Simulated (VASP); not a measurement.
Write the native input for VASP 6.6.1 that does the following.

* Task: single point
* Functional: PBE
* Potentials or basis: VASP PAW PBE potentials, release 64 (Hf_pv, B)
* Cutoff: 500 eV
* k mesh: 12 × 12 × 12
* Occupations: fermi-dirac, width 0.02 eV
* Spin: no spin polarisation
* Dipole correction: no
* Further INCAR settings: ALGO = Normal; EDIFF = 1e-06; NBANDS = 14

The structure of HfB lies in POSCAR:

```
HfB
1.0
    0.0000000000      2.3100000000      2.3100000000
    2.3100000000      0.0000000000      2.3100000000
    2.3100000000      2.3100000000      0.0000000000
Hf B
1 1
Direct
    0.5000000000      0.5000000000      0.5000000000
    0.0000000000      0.0000000000      0.0000000000
```

The input as run:

INCAR

```
SYSTEM = HfB
PREC = Accurate
ENCUT = 500
EDIFF = 1E-6
ISMEAR = -1
SIGMA = 0.02
LREAL = .False.
LASPH = .True.
NELM = 120
ALGO = Normal
ISIF = 2
LWAVE = .False.
LCHARG = .True.
GGA = PE
LELF = .True.
LVHAR = .True.
NBANDS = 14
GGA_COMPAT = .False.
```

KPOINTS

```
regular mesh
0
Gamma
  12 12 12
  0 0 0
```

Potentials or basis: VASP PAW PBE potentials, release 64 (Hf_pv, B).

Command:

```sh
$ cat potpaw_PBE.64/Hf_pv/POTCAR potpaw_PBE.64/B/POTCAR > POTCAR
$ mpirun -np 1 vasp_std > vasp.out
```

Results of the run:

| Property | Result |
| --- | --- |
| Pressure | 30.7 GPa |
| Band gap on the k mesh | zero (an odd number of electrons rules out a gap without spin polarisation) |

Caveat: the cell stands under pressure; spin-orbit coupling is left out, which moves the levels of the heavy elements; an odd number of electrons without spin polarisation forces a metal; a magnetic or distorted state may lie lower.

It took 15 s on 1 thread of Intel Xeon 8481C, on a shared host, peak memory 0.15 GiB.
